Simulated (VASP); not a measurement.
Wanted: the native input for a VASP 6.6.1 run.

```
Task                   : single point
Functional             : PBE
Potentials or basis    : VASP PAW PBE potentials, release 64 (Cs_sv, Lu, O)
Cutoff                 : 600 eV
k mesh                 : 2 × 2 × 2
Occupations            : gaussian, width 0.15 eV
Spin                   : no spin polarisation
Dipole correction      : no
Further INCAR settings : ALGO = Normal; EDIFF = 1e-06; NBANDS = 44
```

The structure of Cs3LuO3 lies in POSCAR:

```
Cs3LuO3
1.0
    7.4046105785      0.0000000000      0.0000000000
   -3.7023052892      6.4125808661      0.0000000000
    0.0000000000      0.0000000000      4.1727393344
Cs Lu O
3 1 3
Direct
    0.4992767904      0.0000000000      0.5000000000
    0.0000000000      0.4992767904      0.5000000000
    0.5007232096      0.5007232096      0.5000000000
    0.0000000000      0.0000000000      0.0000000000
    0.3333333333      0.6666666667      0.0000000000
    0.6666666667      0.3333333333      0.0000000000
    0.0000000000      0.0000000000      0.5000000000
```

The cell was generated, and may not be a known phase.

These files were run (other wordings do the same):

INCAR

```
SYSTEM = Cs3LuO3
  PREC = Accurate
  ENCUT = 600
  EDIFF = 1E-6
  ISMEAR = 0
  SIGMA = 0.15
  LREAL = .FALSE.
  LASPH = .TRUE.
  NELM = 120
  ALGO = Normal
  ISIF = 2
  LWAVE = .FALSE.
  LCHARG = .FALSE.
  GGA = PE
  NBANDS = 44
  GGA_COMPAT = .FALSE.
```

KPOINTS

```
regular mesh
0
G
  2 2 2
  0 0 0
```

Potentials or basis: VASP PAW PBE potentials, release 64 (Cs_sv, Lu, O).

Launch:

```bash
$ cat potpaw_PBE.64/Cs_sv/POTCAR potpaw_PBE.64/Lu/POTCAR potpaw_PBE.64/O/POTCAR > POTCAR
$ mpirun -np 1 vasp_std > vasp.out
```

It gave:

- Pressure: 0.6 GPa
- Band gap on the k mesh: zero (bands 35 and 36 overlap by 0.26 eV)

Caveat: the k points lie up to 0.75 Å⁻¹ apart; semilocal functionals underestimate gaps, and a narrow one can read as zero; spin-orbit coupling is left out, which moves the levels of the heavy elements.

Wall time 82 s on 1 thread of Intel Xeon 8481C (shared host), peak memory 0.36 GiB.
